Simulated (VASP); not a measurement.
Write the native input for VASP 6.6.1 that does the following.

* Task: single point
* Functional: PBE
* Potentials or basis: VASP PAW PBE potentials, release 64 (Al, Na_pv)
* Cutoff: 500 eV
* k mesh: 4 × 4 × 4
* Occupations: fermi-dirac, width 0.1 eV
* Spin: no spin polarisation
* Dipole correction: no
* Further INCAR settings: ALGO = Normal; EDIFF = 1e-06; NBANDS = 20

The structure of Na3Al lies in POSCAR:

```
Na3Al
1.0
    4.1157335993      0.0000000000      0.0000000000
    0.0000000000      4.1157335993      0.0000000000
    0.0000000000      0.0000000000      4.1157335993
Al Na
1 3
Direct
    0.0000000000      0.0000000000      0.0000000000
    0.0000000000      0.5000000000      0.5000000000
    0.5000000000      0.0000000000      0.5000000000
    0.5000000000      0.5000000000      0.0000000000
```

One way to write it, as run:

INCAR

```
PREC = Accurate
ENCUT = 500
EDIFF = 1E-6
ISMEAR = -1
SIGMA = 0.1
LREAL = False
LASPH = True
NELM = 120
ALGO = Normal
ISIF = 2
LWAVE = False
LCHARG = True
GGA = PE
LELF = True
LVHAR = True
NBANDS = 20
GGA_COMPAT = False
```

KPOINTS

```
Automatic mesh
0
Gamma
  4 4 4
```

Potentials or basis: VASP PAW PBE potentials, release 64 (Al, Na_pv).

Launch:

```sh
$ cat potpaw_PBE.64/Al/POTCAR potpaw_PBE.64/Na_pv/POTCAR > POTCAR
$ mpirun -np 1 vasp_std > vasp.out
```

Results of the run:

```yaml
Pressure: 20.1 GPa
Band_gap_on_the_k_mesh: zero (bands 12 and 13 overlap by 2.82 eV)
```

Caveat: the k points lie up to 0.38 Å⁻¹ apart, too coarse for converged energies and pressures of a metal.

Wall time 9.2 s on 1 thread of Intel(R) Xeon(R) Processor (Emerald Rapids), with other jobs on the host, peak memory 0.16 GiB.
